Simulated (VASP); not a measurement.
Write the native input for VASP 6.6.1 that does the following.

```
Task                   : single point
Functional             : r2SCAN
Potentials or basis    : VASP PAW PBE potentials, release 64 (Mg_sv, B)
Cutoff                 : 920 eV
k mesh                 : 7 × 7 × 6
Occupations            : gaussian, width 0.05 eV
Spin                   : no spin polarisation
Dipole correction      : no
Further INCAR settings : ALGO = Normal; EDIFF = 1e-06; NBANDS = 15
```

Crystal: MgB2.

```xyz
3
Lattice="3.0850 0.0000 0.0000 -1.5425 2.6717 0.0000 0.0000 0.0000 3.5230" Properties=species:S:1:pos:R:3 pbc="T T T"
Mg    0.0703   -0.0171   -0.0345
B     1.5536    0.8592    1.7323
B     0.0098    1.7804    1.7941
```

These files were run (other wordings do the same):

POSCAR

```
MgB2
1.0
    3.0850000000      0.0000000000      0.0000000000
   -1.5425000000      2.6716883707      0.0000000000
    0.0000000000      0.0000000000      3.5230000000
Mg B
1 2
Direct
    0.0195880000     -0.0064130000     -0.0098050000
    0.6644080000      0.3216100000      0.4917100000
    0.3363740000      0.6663920000      0.5092550000
```

INCAR.step1

```
SYSTEM = MgB2
PREC = Accurate
ENCUT = 920
ISMEAR = 0
SIGMA = 0.05
LREAL = .FALSE.
LASPH = .TRUE.
NELM = 120
NBANDS = 15
GGA = PE
ALGO = Normal
EDIFF = 1E-5
LWAVE = .TRUE.
LCHARG = .FALSE.
GGA_COMPAT = .FALSE.
```

INCAR.step2

```
SYSTEM = MgB2
PREC = Accurate
ENCUT = 920
EDIFF = 1E-6
ISMEAR = 0
SIGMA = 0.05
LREAL = .FALSE.
LASPH = .TRUE.
NELM = 120
ALGO = Normal
ISIF = 2
LWAVE = .FALSE.
LCHARG = .FALSE.
METAGGA = R2SCAN
LMIXTAU = .TRUE.
NBANDS = 15
ISTART = 1
GGA_COMPAT = .FALSE.
```

KPOINTS

```
Automatic mesh
0
G
  7 7 6
  0 0 0
```

Potentials or basis: VASP PAW PBE potentials, release 64 (Mg_sv, B).

The run is started by

```console
$ cat potpaw_PBE.64/Mg_sv/POTCAR potpaw_PBE.64/B/POTCAR > POTCAR
$ cp INCAR.step1 INCAR
$ mpirun -np 1 vasp_std > vasp.out
$ cp INCAR.step2 INCAR
$ mpirun -np 1 vasp_std > vasp.out
```

Results of the run:

The pressure is -1.8 GPa, the largest force is 0.772 eV/Å and the band gap on the k mesh is zero (bands 8 and 9 overlap by 2.29 eV).

Caveat: the PAW data sets were made with another functional, which shifts forces and pressure a little.

Wall time 7.1 min on 1 thread of AMD EPYC 7R13 Processor (Zen 3), on a shared host, peak memory 0.26 GiB.
